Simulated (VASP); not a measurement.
# Sc in VASP: single point with LDA

Aim: the single point of Sc with LDA.

All numbers are computed with VASP 6.6.1; they aren't measurements. Logs are shortened: lines on timing, memory, paths and dates and some standing lists are left out, and cuts for length are marked.

### 1 The cell of the first run

The cell holds a slab with vacuum, 3 atoms: a = 3.126 Å, b = 3.126 Å, c = 24.853 Å, α = 90.00°, β = 90.00°, γ = 120.00°.

### 2 Single point, LDA

INCAR

```
SYSTEM = Sc
ALGO     = Normal         ! electronic algorithm
DIPOL    = 0.5 0.5 0.382
EDIFF    = 1E-6           ! SCF threshold, eV
ENCUT    = 400            ! plane-wave cutoff, eV
GGA_COMPAT= .False.      
IDIPOL   = 3            
ISIF     = 2              ! what is computed and relaxed
ISMEAR   = 1              ! smearing method
LASPH    = .True.         ! aspherical terms in the spheres
LCHARG   = .False.        ! write CHGCAR
LDIPOL   = .True.       
LREAL    = .False.        ! projectors in reciprocal space
LWAVE    = .False.        ! write WAVECAR
NBANDS   = 24             ! bands
NELM     = 120            ! most SCF steps
NELMDL   = -8           
PREC     = Accurate       ! precision mode
SIGMA    = 0.1            ! smearing width, eV
```

KPOINTS

```
k-points
0
Gamma
  12 12 1
  0 0 0
```

POSCAR

```
Sc
1.0
    3.1255540730      0.0000000000      0.0000000000
   -1.5627770365      2.7068092281      0.0000000000
    0.0000000000      0.0000000000     24.8531170573
Sc
3
Direct
    0.3333333333      0.6666666667      0.2816548115
    0.6666666667      0.3333333333      0.3813822287
    0.3333333333      0.6666666667      0.4840311272
```

Potentials or basis: VASP PAW LDA potentials, release 64 (Sc_sv).

Command:

```
> cat potpaw_LDA.64/Sc_sv/POTCAR > POTCAR
> mpirun -np 1 vasp_std > vasp.out
```

OUTCAR:

```text
SYSTEM = Sc
   EDIFF = 1E-6
   ENCUT = 400
   ISIF = 2
   ISMEAR = 1
   LASPH = .True.
   LREAL = .False.
   NELM = 120
   NELMDL = -8
   PREC = Accurate

 ion  position               nearest neighbor table
   1  0.333  0.667  0.282-   2 3.07   2 3.07   2 3.07
   2  0.667  0.333  0.381-   1 3.07   1 3.07   1 3.07   3 3.12   3 3.12   3 3.12
   3  0.333  0.667  0.484-   2 3.12   2 3.12   2 3.12

  LATTYP: Found a hexagonal cell.
 ALAT       =     3.1255540730
 C/A-ratio  =     7.9515876151

  Lattice vectors:

 A1 = (   3.1255540730,   0.0000000000,   0.0000000000)
 A2 = (  -1.5627770365,   2.7068092281,   0.0000000000)
 A3 = (   0.0000000000,   0.0000000000,  24.8531170573)

Analysis of symmetry for initial positions (statically):
=====================================================================
 Subroutine PRICEL returns:
 Original cell was already a primitive cell.

 Routine SETGRP: Setting up the symmetry group for a
 hexagonal supercell.

 Subroutine GETGRP returns: Found  6 space group operations
 (whereof  6 operations were pure point group operations)
 out of a pool of 24 trial point group operations.

The static configuration has the point symmetry C_3v.

Analysis of symmetry for dynamics (positions and initial velocities):
=====================================================================
 Subroutine PRICEL returns:
 Original cell was already a primitive cell.

 Routine SETGRP: Setting up the symmetry group for a
 hexagonal supercell.

 Subroutine GETGRP returns: Found  6 space group operations
 (whereof  6 operations were pure point group operations)
 out of a pool of 24 trial point group operations.

The dynamic configuration has the point symmetry C_3v.

 Subroutine INISYM returns: Found  6 space group operations
 (whereof  6 operations are pure point group operations),
 and found     1 'primitive' translations

----------------------------------------------------------------------------------------

                                     Primitive cell

  volume of cell :     210.2643

  direct lattice vectors                    reciprocal lattice vectors
     3.125554073  0.000000000  0.000000000     0.319943273  0.184719335  0.000000000
    -1.562777036  2.706809228  0.000000000     0.000000000  0.369438670  0.000000000
     0.000000000  0.000000000 24.853117057     0.000000000  0.000000000  0.040236402

  length of vectors
     3.125554073  3.125554073 24.853117057     0.369438670  0.369438670  0.040236402

  position of ions in fractional coordinates (direct lattice)
     0.333333333  0.666666667  0.281654811
     0.666666667  0.333333333  0.381382229
     0.333333333  0.666666667  0.484031127

  ion indices of the primitive-cell ions
   primitive index   ion index
                 1           1
                 2           2
                 3           3

----------------------------------------------------------------------------------------

 KPOINTS: k-points

Automatic generation of k-mesh.
 Grid dimensions read from file:
 generate k-points for:   12   12    1

 Generating k-lattice:

  Cartesian coordinates                     Fractional coordinates (reciprocal lattice)
     0.026661939  0.015393278  0.000000000     0.083333333  0.000000000  0.000000000
     0.000000000  0.030786556  0.000000000     0.000000000  0.083333333  0.000000000
     0.000000000  0.000000000  0.040236402     0.000000000  0.000000000  1.000000000

  Length of vectors
     0.030786556  0.030786556  0.040236402

  Shift w.r.t. Gamma in fractional coordinates (k-lattice)
     0.000000000  0.000000000  0.000000000

 Subroutine IBZKPT returns following result:
 ===========================================

 Found     19 irreducible k-points:

 Following reciprocal coordinates:
            Coordinates               Weight
  0.000000  0.000000  0.000000      1.000000
  0.083333 -0.000000  0.000000      6.000000
  0.166667 -0.000000  0.000000      6.000000
  0.250000 -0.000000  0.000000      6.000000
  0.333333 -0.000000  0.000000      6.000000
  0.416667 -0.000000  0.000000      6.000000
[... 11 lines left out ...]
  0.333333  0.250000  0.000000     12.000000
  0.333333  0.333333  0.000000      2.000000
   k-points           NKPTS =     19   k-points in BZ     NKDIM =     19   number of bands    NBANDS=     24
   number of dos      NEDOS =    301   number of ions     NIONS =      3
   total plane-waves  NPLWV =  64800
   dimension x,y,z NGX =    20 NGY =   20 NGZ =  162
   dimension x,y,z NGXF=    40 NGYF=   40 NGZF=  324
   ions per type =               3
   NGX,Y,Z   is equivalent  to a cutoff of  10.64, 10.64, 10.84 a.u.
   NGXF,Y,Z  is equivalent  to a cutoff of  21.28, 21.28, 21.67 a.u.
 SYSTEM =  Sc
   PREC   = accura    normal or accurate (medium, high low for compatibility)
   ISTART =      0    job   : 0-new  1-cont  2-samecut
   ICHARG =      2    charge: 1-file 2-atom 10-const
   ISPIN  =      1    spin polarized calculation?
   LNONCOLLINEAR =      F non collinear calculations
   LSORBIT =      F    spin-orbit coupling
   LASPH  =      T    aspherical Exc in radial PAW
   ENCUT  =  400.0 eV  29.40 Ry    5.42 a.u.   5.10  5.10 40.53*2*pi/ulx,y,z
   NELM   =    120;   NELMIN=  2; NELMDL= -8     # of ELM steps
   EDIFF  = 0.1E-05   stopping-criterion for ELM
   LREAL  =      F    real-space projection
   EDIFFG = 0.1E-04   stopping-criterion for IOM
   NSW    =      0    number of steps for IOM
   IBRION =     -1    ionic relax: 0-MD 1-quasi-New 2-CG
   NFREE  =      0    steps in history (QN), initial steepest desc. (CG)
   ISIF   =      2    stress and relaxation
   ISYM   =      2    0-nonsym 1-usesym 2-fastsym
   POTIM  = 0.5000    time-step for ionic-motion
   TEBEG  =    0.0;   TEEND  =   0.0 temperature during run
   PSTRESS=    0.0 pullay stress
   NELECT =      33.0000    total number of electrons
   NUPDOWN=      -1.0000    fix difference up-down
   EMIN   =  10.00;   EMAX   =-10.00  energy-range for DOS
   EFERMI =   0.00;   METHOD = LEGACY
   ISMEAR =     1;   SIGMA  =   0.10  broadening in eV -4-tet -1-fermi 0-gaus
   EFERMI_NEDOS =   21; number of points for ismear=-14 and -15
   IALGO  =     38    algorithm
   IMIX   =      4    mixing-type and parameters
     AMIX     =   0.40;   BMIX     =  1.00
     AMIX_MAG =   1.60;   BMIX_MAG =  1.00
  volume/ion in A,a.u.               =      70.09       472.98
  Fermi-wavevector in a.u.,A,eV,Ry     =   0.883062  1.668744 10.609791  0.779798
  Thomas-Fermi vector in A             =   2.003777
   LORBIT       =      0    0 simple, 1 ext, 2 COOP (PROOUT), +10 PAW based schemes
   GGA     = CA    functional components
   LHFCALC =     F    Hartree Fock is set to
   AEXX    =    0.0000 exact exchange contribution
   IVDW    =     0    specifies the selected vdW correction
   LEPSILON=     F    determine dielectric tensor
   LRPA    =     F    only Hartree local field effects (RPA)
 non-spin polarized calculation
 Methfessel and Paxton  Order N= 1 SIGMA  =   0.10
  energy-cutoff  :      400.00
  volume of cell :      210.26
 maximum number of plane-waves:      3861
   NGX = 11   NGY = 11   NGZ = 81

 dipolmoment           0.000000      0.000000     -0.000088 electrons x Angstroem

 number of electron      32.9999995 magnetization

 dipolmoment           0.000000      0.000000      0.002740 electrons x Angstroem

 Free energy of the ion-electron system (eV)
  ---------------------------------------------------
  ext. energy  EPLUGINS =         0.00000000
  ---------------------------------------------------
  free energy    TOTEN  =       -18.53946167 eV

  energy without entropy =      -18.53927982  energy(sigma->0) =      -18.53940106

 E-fermi :  -1.1352     XC(G=0):  -4.1372

 val. band max:       -1.1398801637   @ k =   0.0000   0.0000   0.0000
 cond. band min:      -1.1330535680   @ k =   0.2500  -0.0000   0.0000
 fundamental gap:      0.0068265956
 Fermi energy:        -1.1351739498

 k-point     1 :       0.0000    0.0000    0.0000
  band No.  band energies     occupation
      1     -49.9762      2.00000
      2     -49.9037      2.00000
      3     -49.3475      2.00000
      4     -29.0677      2.00000
      5     -28.9698      2.00000
      6     -28.7003      2.00000
[... 16 lines left out ...]
     23       0.4869     -0.00000
     24       0.9028      0.00000

 k-point     2 :       0.0833   -0.0000    0.0000
  band No.  band energies     occupation
      1     -49.9712      2.00000
      2     -49.8987      2.00000
      3     -49.3427      2.00000
      4     -29.0592      2.00000
      5     -28.9658      2.00000
      6     -28.7342      2.00000
[... 16 lines left out ...]
     23       0.6171     -0.00000
     24       0.8234     -0.00000

 k-point     3 :       0.1667   -0.0000    0.0000
  band No.  band energies     occupation
      1     -49.9579      2.00000
      2     -49.8852      2.00000
      3     -49.3300      2.00000
      4     -29.0366      2.00000
      5     -28.9552      2.00000
      6     -28.8249      2.00000
[... 16 lines left out ...]
     23       0.8274     -0.00000
     24       0.9884      0.00000
[... 379 lines left out ...]
 k-point    18 :       0.3333    0.2500    0.0000
  band No.  band energies     occupation
      1     -49.8963      2.00000
      2     -49.8226      2.00000
      3     -49.2711      2.00000
      4     -29.0993      2.00000
      5     -29.0370      2.00000
      6     -28.9582      2.00000
[... 16 lines left out ...]
     23       1.2112      0.00000
     24       2.0404      0.00000

 k-point    19 :       0.3333    0.3333    0.0000
  band No.  band energies     occupation
      1     -49.8939      2.00000
      2     -49.8202      2.00000
      3     -49.2688      2.00000
      4     -29.0460      2.00000
      5     -29.0344      2.00000
      6     -28.9803      2.00000
[... 16 lines left out ...]
     23       1.3086      0.00000
     24       2.0455      0.00000

------------------------ aborting loop because EDIFF is reached ----------------------------------------

 vacuum level on the upper side and lower side of the slab       (xc-potential included)        -0.192        -0.241

  FORCE on cell =-STRESS in cart. coord.  units (eV):
  Direction    XX          YY          ZZ          XY          YZ          ZX
  --------------------------------------------------------------------------------------
  -------------------------------------------------------------------------------------
  Total        0.6846634      0.6846634     -0.4091062     -0.0000000      0.0000000     -0.0000000
  in kB        5.2170159      5.2170159     -3.1173184     -0.0000000      0.0000000     -0.0000000
  external PRESSURE =       2.4389045 kB  Pullay stress =       0.0000000 kB

 VOLUME and BASIS-vectors are now :
 -----------------------------------------------------------------------------
  energy-cutoff  :      400.00
  volume of cell :      210.26
      direct lattice vectors                 reciprocal lattice vectors
     3.125554073  0.000000000  0.000000000     0.319943273  0.184719335  0.000000000
    -1.562777036  2.706809228  0.000000000     0.000000000  0.369438670  0.000000000
     0.000000000  0.000000000 24.853117057     0.000000000  0.000000000  0.040236402

 POSITION                                       TOTAL-FORCE (eV/Angst)
 -----------------------------------------------------------------------------------
     -0.00000      1.80454      7.00000         0.000000      0.000000     -0.003695
      1.56278      0.90227      9.47854         0.000000      0.000000      0.142446
     -0.00000      1.80454     12.02968        -0.000000      0.000000     -0.138751
 -----------------------------------------------------------------------------------
    total drift:                                0.000000     -0.000000      0.000061

  FREE ENERGIE OF THE ION-ELECTRON SYSTEM (eV)
  ---------------------------------------------------
  free  energy   TOTEN  =       -18.5394616744 eV

  energy  without entropy=      -18.5392798236  energy(sigma->0) =      -18.53940106

 vacuum level on the upper side and lower side of the slab         2.417         2.361
```

Run time: 2.5 min. Hardware: 1 thread of Intel Xeon (Emerald Rapids), shared host; peak memory 0.22 GiB.

What came out:

- Free energy: -18.5395 eV
- Largest force: 0.142 eV/Å
- Band gap on the k mesh: zero (an odd number of electrons rules out a gap without spin polarisation)

Forces on the atoms (eV/Å):
```
Sc   0.000  0.000 -0.004
Sc   0.000  0.000  0.142
Sc   0.000  0.000 -0.139
```

Levels at points of the mesh, in eV from the Fermi level:
```csv
k point,band 15,band 16,band 17,band 18,band 19,band 20
"(0.00, 0.00, 0.00)",-2.38,0.00,0.10,0.79,1.50,1.55
"(0.50, 0.00, 0.00)",-1.27,-0.52,-0.19,0.55,0.90,1.58
```
